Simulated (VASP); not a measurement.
Crystal: BN.

```
B N
1.0
     0.00000    3.17667    2.05997
     1.37680    0.00000    2.05997
     1.37680    3.17667    0.00000
B N
1 1
Direct
  0.00010 0.00010 0.99990
  0.66660 0.66660 0.33340
```

This cell differs from its parent crystal: strain +e along x and -e along y +0.0733, strain +e along z and -e/2 along x and y -0.0500.

* Program: VASP 6.6.1
* Task: relaxation of the atoms
* Functional: PBE
* Dispersion: D3(BJ)
* Potentials or basis: VASP PAW PBE potentials, release 64 (B, N)
* Cutoff: 520 eV
* k mesh: 12 × 12 × 12
* Occupations: gaussian, width 0.05 eV
* Spin: no spin polarisation

At the start: pressure -9.3 GPa; volume 9.01 Å³/atom.

Task: Where does the relaxation end?

Result: Over 15 steps the energy falls by 17.4 meV/atom at a fixed cell; space group Fmm2 (No. 42, to 0.1 Å) before and after.

Step by step:
```csv
step,energy change (eV),largest force (eV/Å),pressure (GPa)
1,0.0000,1.7865,-9.29
2,0.2611,4.0307,-15.38
3,-0.0347,0.0148,-12.44
4,-0.0347,0.0184,-12.40
5,-0.0347,0.0176,-12.40
6,-0.0347,0.0158,-12.40
7,-0.0347,0.0157,-12.40
8,-0.0347,0.0157,-12.40
9,-0.0347,0.0156,-12.40
10,-0.0347,0.0155,-12.40
11,-0.0347,0.0152,-12.40
12,-0.0347,0.0146,-12.40
13,-0.0347,0.0134,-12.40
14,-0.0347,0.0110,-12.41
15,-0.0347,0.0062,-12.41
```

Final structure:
```
CELL_PARAMETERS angstrom
0.00000 3.17667 2.05997
1.37680 0.00000 2.05997
1.37680 3.17667 0.00000
ATOMIC_POSITIONS crystal
B 0.00494 0.00494 0.99506
N 0.66176 0.66176 0.33824
```

Caveat: the cell differs from its parent crystal (strain +e along x and -e along y +0.0733, strain +e along z and -e/2 along x and y -0.0500).

Timing: the PBE+D3(BJ) relaxation behind this (2 atoms in its input) took 4.1 min on one MPI rank of virtual AMD Turin. Launch command: `mpirun -np 1 vasp_std > vasp.out`. The host was shared with other jobs, which can slow a run.
